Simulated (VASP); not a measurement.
# Li (Im-3m) in VASP: a series of runs

Runs on Li. Level: LDA. Tasks: relaxation of cell and atoms, single point.

All numbers are computed with VASP 6.6.1; they aren't measurements. Logs are shortened: lines on timing, memory, paths and dates and some standing lists are left out, and cuts for length are marked.

## (1) The cell of the first run

Symmetry: Im-3m, No. 229, cubic system. Conventional cell: a = 3.098 Å, b = 3.098 Å, c = 3.098 Å, α = 90.00°, β = 90.00°, γ = 90.00°. Within 3.5 Å of Li (site symmetry m-3m) lie 14 Li at 2.68 to 3.10 Å.

## (2) Relaxation of cell and atoms, LDA, target pressure 5.6 GPa, at which the enthalpy is minimised

INCAR

```
PREC = Accurate ; ENCUT = 600
EDIFF = 1E-6 ; ISMEAR = -1
SIGMA = 0.08 ; LREAL = False
LASPH = True ; NELM = 100
ALGO = Normal ; ISIF = 3
LWAVE = False ; LCHARG = False
IBRION = 2 ; NSW = 32
EDIFFG = -0.005 ; PSTRESS = 56.0
```

KPOINTS

```
regular mesh
0
Gamma
  17 17 17
```

POSCAR

```
Li
1.0
   -1.5489637330      1.5489637330      1.5489637330
    1.5489637330     -1.5489637330      1.5489637330
    1.5489637330      1.5489637330     -1.5489637330
Li
1
Direct
    0.0000000000      0.0000000000      0.0000000000
```

Potentials or basis: VASP PAW LDA potentials, release 64 (Li_sv).

Launch:

```bash
$ cat potpaw_LDA.64/Li_sv/POTCAR > POTCAR
$ mpirun -np 1 vasp_std > vasp.out
```

OUTCAR:

```text
PREC = Accurate
   ENCUT = 600
   EDIFF = 1E-6
   ISMEAR = -1
   LREAL = False
   LASPH = True
   NELM = 100
   ISIF = 3
   IBRION = 2
   NSW = 32
   EDIFFG = -0.005
   PSTRESS = 56.0

 ion  position               nearest neighbor table
   1  0.000  0.000  0.000-

  LATTYP: Found a body centered cubic cell.
 ALAT       =     3.0979274660

  Lattice vectors:

 A1 = (  -1.5489637330,   1.5489637330,   1.5489637330)
 A2 = (   1.5489637330,  -1.5489637330,   1.5489637330)
 A3 = (   1.5489637330,   1.5489637330,  -1.5489637330)

Analysis of symmetry for initial positions (statically):
=====================================================================
 Subroutine PRICEL returns:
 Original cell was already a primitive cell.

 Routine SETGRP: Setting up the symmetry group for a
 body centered cubic supercell.

 Subroutine GETGRP returns: Found 48 space group operations
 (whereof 48 operations were pure point group operations)
 out of a pool of 48 trial point group operations.

The static configuration has the point symmetry O_h .

Analysis of symmetry for dynamics (positions and initial velocities):
=====================================================================
 Subroutine PRICEL returns:
 Original cell was already a primitive cell.

 Routine SETGRP: Setting up the symmetry group for a
 body centered cubic supercell.

 Subroutine GETGRP returns: Found 48 space group operations
 (whereof 48 operations were pure point group operations)
 out of a pool of 48 trial point group operations.

The dynamic configuration has the point symmetry O_h .

 Subroutine INISYM returns: Found 48 space group operations
 (whereof 48 operations are pure point group operations),
 and found     1 'primitive' translations

----------------------------------------------------------------------------------------

                                     Primitive cell

  volume of cell :      14.8656

  direct lattice vectors                    reciprocal lattice vectors
    -1.548963733  1.548963733  1.548963733     0.000000000  0.322796454  0.322796454
     1.548963733 -1.548963733  1.548963733     0.322796454  0.000000000  0.322796454
     1.548963733  1.548963733 -1.548963733     0.322796454  0.322796454  0.000000000

  length of vectors
     2.682883885  2.682883885  2.682883885     0.456503123  0.456503123  0.456503123

  position of ions in fractional coordinates (direct lattice)
     0.000000000  0.000000000  0.000000000

  ion indices of the primitive-cell ions
   primitive index   ion index
                 1           1

----------------------------------------------------------------------------------------

 KPOINTS: regular mesh

Automatic generation of k-mesh.
 Grid dimensions read from file:
 generate k-points for:   17   17   17

 Generating k-lattice:

  Cartesian coordinates                     Fractional coordinates (reciprocal lattice)
     0.000000000  0.018988027  0.018988027     0.058823529  0.000000000  0.000000000
     0.018988027  0.000000000  0.018988027     0.000000000  0.058823529  0.000000000
     0.018988027  0.018988027  0.000000000     0.000000000  0.000000000  0.058823529

  Length of vectors
     0.026853125  0.026853125  0.026853125

  Shift w.r.t. Gamma in fractional coordinates (k-lattice)
     0.000000000  0.000000000  0.000000000

 Subroutine IBZKPT returns following result:
 ===========================================

 Found    165 irreducible k-points:

 Following reciprocal coordinates:
            Coordinates               Weight
  0.000000  0.000000  0.000000      1.000000
  0.058824  0.000000  0.000000     12.000000
  0.117647  0.000000  0.000000     12.000000
  0.176471  0.000000  0.000000     12.000000
  0.235294  0.000000  0.000000     12.000000
  0.294118  0.000000  0.000000     12.000000
[... 16 lines left out ...]
  0.411765  0.117647  0.000000     48.000000
  0.176471  0.176471  0.000000     24.000000
 [... further k-points ...]
   k-points           NKPTS =    165   k-points in BZ     NKDIM =    165   number of bands    NBANDS=      5
   number of dos      NEDOS =    301   number of ions     NIONS =      1
   total plane-waves  NPLWV =  13824
   dimension x,y,z NGX =    24 NGY =   24 NGZ =   24
   dimension x,y,z NGXF=    48 NGYF=   48 NGZF=   48
   ions per type =               1
   NGX,Y,Z   is equivalent  to a cutoff of  14.87, 14.87, 14.87 a.u.
   NGXF,Y,Z  is equivalent  to a cutoff of  29.74, 29.74, 29.74 a.u.
 SYSTEM =  unknown system
   PREC   = accura    normal or accurate (medium, high low for compatibility)
   ISTART =      0    job   : 0-new  1-cont  2-samecut
   ICHARG =      2    charge: 1-file 2-atom 10-const
   ISPIN  =      1    spin polarized calculation?
   LNONCOLLINEAR =      F non collinear calculations
   LSORBIT =      F    spin-orbit coupling
   LASPH  =      T    aspherical Exc in radial PAW
   ENCUT  =  600.0 eV  44.10 Ry    6.64 a.u.   5.36  5.36  5.36*2*pi/ulx,y,z
   NELM   =    100;   NELMIN=  2; NELMDL= -5     # of ELM steps
   EDIFF  = 0.1E-05   stopping-criterion for ELM
   LREAL  =      F    real-space projection
   EDIFFG = -.5E-02   stopping-criterion for IOM
   NSW    =     32    number of steps for IOM
   IBRION =      2    ionic relax: 0-MD 1-quasi-New 2-CG
   NFREE  =      1    steps in history (QN), initial steepest desc. (CG)
   ISIF   =      3    stress and relaxation
   ISYM   =      2    0-nonsym 1-usesym 2-fastsym
   POTIM  = 0.5000    time-step for ionic-motion
   TEBEG  =    0.0;   TEEND  =   0.0 temperature during run
   PSTRESS=   56.0 pullay stress
   NELECT =       3.0000    total number of electrons
   NUPDOWN=      -1.0000    fix difference up-down
   EMIN   =  10.00;   EMAX   =-10.00  energy-range for DOS
   EFERMI =   0.00;   METHOD = LEGACY
   ISMEAR =    -1;   SIGMA  =   0.08  broadening in eV -4-tet -1-fermi 0-gaus
   EFERMI_NEDOS =   21; number of points for ismear=-14 and -15
   IALGO  =     38    algorithm
   IMIX   =      4    mixing-type and parameters
     AMIX     =   0.40;   BMIX     =  1.00
     AMIX_MAG =   1.60;   BMIX_MAG =  1.00
  volume/ion in A,a.u.               =      14.87       100.32
  Fermi-wavevector in a.u.,A,eV,Ry     =   0.960257  1.814622 12.545835  0.922093
  Thomas-Fermi vector in A             =   2.089525
   LORBIT       =      0    0 simple, 1 ext, 2 COOP (PROOUT), +10 PAW based schemes
   GGA     = CA    functional components
   LHFCALC =     F    Hartree Fock is set to
   AEXX    =    0.0000 exact exchange contribution
   IVDW    =     0    specifies the selected vdW correction
   LEPSILON=     F    determine dielectric tensor
   LRPA    =     F    only Hartree local field effects (RPA)
 conjugate gradient relaxation of ions
 non-spin polarized calculation
  energy-cutoff  :      600.00
  volume of cell :       14.87
 maximum number of plane-waves:       531
 NGX is ok and might be reduce to    24

--------------------------------------- Ionic step        1  -------------------------------------------

 number of electron       2.9999999 magnetization

 Free energy of the ion-electron system (eV)
  ---------------------------------------------------
  ext. energy  EPLUGINS =         0.00000000
  ---------------------------------------------------
  free energy    TOTEN  =        -1.98735850 eV

  energy without entropy =       -1.97669249  energy(sigma->0) =       -1.98202550

------------------------ aborting loop because EDIFF is reached ----------------------------------------

  FORCE on cell =-STRESS in cart. coord.  units (eV):
  Direction    XX          YY          ZZ          XY          YZ          ZX
  --------------------------------------------------------------------------------------
  -------------------------------------------------------------------------------------
  Total        0.5015575      0.5015575      0.5015575      0.0000000     -0.0000000      0.0000000
  in kB       54.0564538     54.0564538     54.0564538      0.0000000     -0.0000000      0.0000000
  external PRESSURE =      -1.9435462 kB  Pullay stress =      56.0000000 kB
[... 59 lines left out ...]
  enthalpy is  TOTEN    =        -1.4678036929 eV   P V=        0.5182355895

--------------------------------------- Ionic step        3  -------------------------------------------

 number of electron       2.9999999 magnetization

 Free energy of the ion-electron system (eV)
  ---------------------------------------------------
  ext. energy  EPLUGINS =         0.00000000
  ---------------------------------------------------
  free energy    TOTEN  =        -1.98450463 eV

  energy without entropy =       -1.97384577  energy(sigma->0) =       -1.97917520

 E-fermi :   1.6560     XC(G=0):  -7.9910

 val. band max:        1.6558195305   @ k =   0.4706   0.0000   0.0000
 cond. band min:       1.6717599165   @ k =  -0.4118   0.4706   0.0588
 fundamental gap:      0.0159403860
 Fermi energy:         1.6559507559

 k-point     1 :       0.0000    0.0000    0.0000
  band No.  band energies     occupation
      1     -43.5282      2.00000
      2      -2.2125      2.00000
      3      19.5792      0.00000
      4      19.5792      0.00000
      5      19.5792      0.00000

 k-point     2 :       0.0588    0.0000    0.0000
  band No.  band energies     occupation
      1     -43.5256      2.00000
      2      -2.1420      2.00000
      3      19.0429      0.00000
      4      19.1509      0.00000
      5      19.4320      0.00000
[... 169 lines left out ...]
 k-point    24 :       0.1765    0.1765    0.0000
  band No.  band energies     occupation
      1     -43.4801      2.00000
      2      -0.3070      2.00000
      3      11.3445      0.00000
      4      13.3111      0.00000
      5      16.0403      0.00000

 [... further k-points ...]

------------------------ aborting loop because EDIFF is reached ----------------------------------------

  FORCE on cell =-STRESS in cart. coord.  units (eV):
  Direction    XX          YY          ZZ          XY          YZ          ZX
  --------------------------------------------------------------------------------------
  -------------------------------------------------------------------------------------
  Total        0.5157429      0.5157429      0.5157429      0.0000000      0.0000000      0.0000000
  in kB       55.8979767     55.8979767     55.8979767      0.0000000      0.0000000      0.0000000
  external PRESSURE =      -0.1020233 kB  Pullay stress =      56.0000000 kB
[... 16 lines left out ...]
  FREE ENERGIE OF THE ION-ELECTRON SYSTEM (eV)
  ---------------------------------------------------
  free  energy   TOTEN  =        -1.9845046263 eV

  energy  without entropy=       -1.9738457713  energy(sigma->0) =       -1.97917520

  enthalpy is  TOTEN    =        -1.4678204386 eV   P V=        0.5166841877

 reached required accuracy - stopping structural energy minimisation
```

It took 7.6 s on 1 thread of Intel Xeon 6975P-C (Granite Rapids), shared host; peak memory 0.12 GiB.

Results:

| Property | Result |
| --- | --- |
| Free energy | -1.9845 eV |
| Relaxed volume | 14.78 Å³/atom |
| Relaxed cell | a = 2.678 Å, b = 2.678 Å, c = 2.678 Å, α = 109.47°, β = 109.47°, γ = 109.47° |
| Space group after relaxing (to 0.1 Å) | Im-3m (No. 229) |
| Energy change on relaxing (the run minimises the enthalpy) | +2.9 meV/atom |
| Ionic steps | 3 |
| Pressure after relaxing | 5.6 GPa |
| Band gap on the k mesh | zero (an odd number of electrons rules out a gap without spin polarisation) |

The path:
```csv
step,energy change (eV),largest force (eV/Å),pressure (GPa),volume (Å³)
1,0.0000,0.0000,5.41,14.87
2,0.0013,0.0000,5.50,14.83
3,0.0029,0.0000,5.59,14.78
```

Final structure:
```cif
data_structure
_symmetry_space_group_name_H-M 'P 1'
_symmetry_Int_Tables_number 1
_cell_length_a 2.6779
_cell_length_b 2.6779
_cell_length_c 2.6779
_cell_angle_alpha 109.471
_cell_angle_beta 109.471
_cell_angle_gamma 109.471
_cell_volume 14.78
loop_
_atom_site_label
_atom_site_type_symbol
_atom_site_fract_x
_atom_site_fract_y
_atom_site_fract_z
_atom_site_occupancy
Li1 Li 0.00000 0.00000 0.00000 1
```

Caveat: the cutoff is under 1.25 times the usual one of these potentials, so pressure, stress and relaxed cells hold a basis-set (Pulay) error; the cell is relaxed towards a set pressure, so the run minimises the enthalpy, not the energy.

## (3) Single point, LDA

INCAR

```
SYSTEM = Li
  ALGO = Normal
  EDIFF = 1E-7
  ENCUT = 520
  ISIF = 2
  ISMEAR = -1
  LASPH = .True.
  LCHARG = .True.
  LELF = .True.
  LREAL = .False.
  LVHAR = .True.
  LWAVE = .False.
  NBANDS = 8
  NELM = 100
  PREC = Accurate
  SIGMA = 0.08
```

KPOINTS

```
k-points
0
Gamma
  17 17 17
  0 0 0
```

POSCAR is that of step 2.

Potentials or basis: VASP PAW LDA potentials, release 64 (Li_sv).

Launch:

```bash
$ cat potpaw_LDA.64/Li_sv/POTCAR > POTCAR
$ mpirun -np 1 vasp_std > vasp.out
```

OUTCAR:

```text
SYSTEM = Li
   EDIFF = 1E-7
   ENCUT = 520
   ISIF = 2
   ISMEAR = -1
   LASPH = .True.
   LREAL = .False.
   NELM = 100
   PREC = Accurate

 ion  position               nearest neighbor table
   1  0.000  0.000  0.000-

  LATTYP: Found a body centered cubic cell.
 ALAT       =     3.0979274660

  Lattice vectors:

 A1 = (  -1.5489637330,   1.5489637330,   1.5489637330)
 A2 = (   1.5489637330,  -1.5489637330,   1.5489637330)
 A3 = (   1.5489637330,   1.5489637330,  -1.5489637330)

Analysis of symmetry for initial positions (statically):
[... 441 lines left out ...]
 [... further k-points ...]

------------------------ aborting loop because EDIFF is reached ----------------------------------------

  FORCE on cell =-STRESS in cart. coord.  units (eV):
  Direction    XX          YY          ZZ          XY          YZ          ZX
  --------------------------------------------------------------------------------------
  -------------------------------------------------------------------------------------
  Total        0.5077617      0.5077617      0.5077617      0.0000000     -0.0000000      0.0000000
  in kB       54.7251307     54.7251307     54.7251307      0.0000000     -0.0000000      0.0000000
  external PRESSURE =      54.7251307 kB  Pullay stress =       0.0000000 kB

 VOLUME and BASIS-vectors are now :
 -----------------------------------------------------------------------------
  energy-cutoff  :      520.00
  volume of cell :       14.87
      direct lattice vectors                 reciprocal lattice vectors
    -1.548963733  1.548963733  1.548963733     0.000000000  0.322796454  0.322796454
     1.548963733 -1.548963733  1.548963733     0.322796454  0.000000000  0.322796454
     1.548963733  1.548963733 -1.548963733     0.322796454  0.322796454  0.000000000

 POSITION                                       TOTAL-FORCE (eV/Angst)
 -----------------------------------------------------------------------------------
      0.00000      0.00000      0.00000        -0.000000     -0.000000      0.000000
 -----------------------------------------------------------------------------------
    total drift:                                0.000000     -0.000000      0.000000

  FREE ENERGIE OF THE ION-ELECTRON SYSTEM (eV)
  ---------------------------------------------------
  free  energy   TOTEN  =        -1.9874276083 eV

  energy  without entropy=       -1.9767568425  energy(sigma->0) =       -1.98209223
```

It took 12 s on 1 thread of Intel Xeon (Emerald Rapids), shared host; peak memory 0.12 GiB.

What came out:

```yaml
Free_energy: -1.9874 eV
Band_gap_on_the_k_mesh: zero (an odd number of electrons rules out a gap without spin polarisation)
```

Caveat: the cutoff is under 1.25 times the usual one of these potentials, so pressure, stress and relaxed cells hold a basis-set (Pulay) error.

(Part 1 of 2 ends here.)
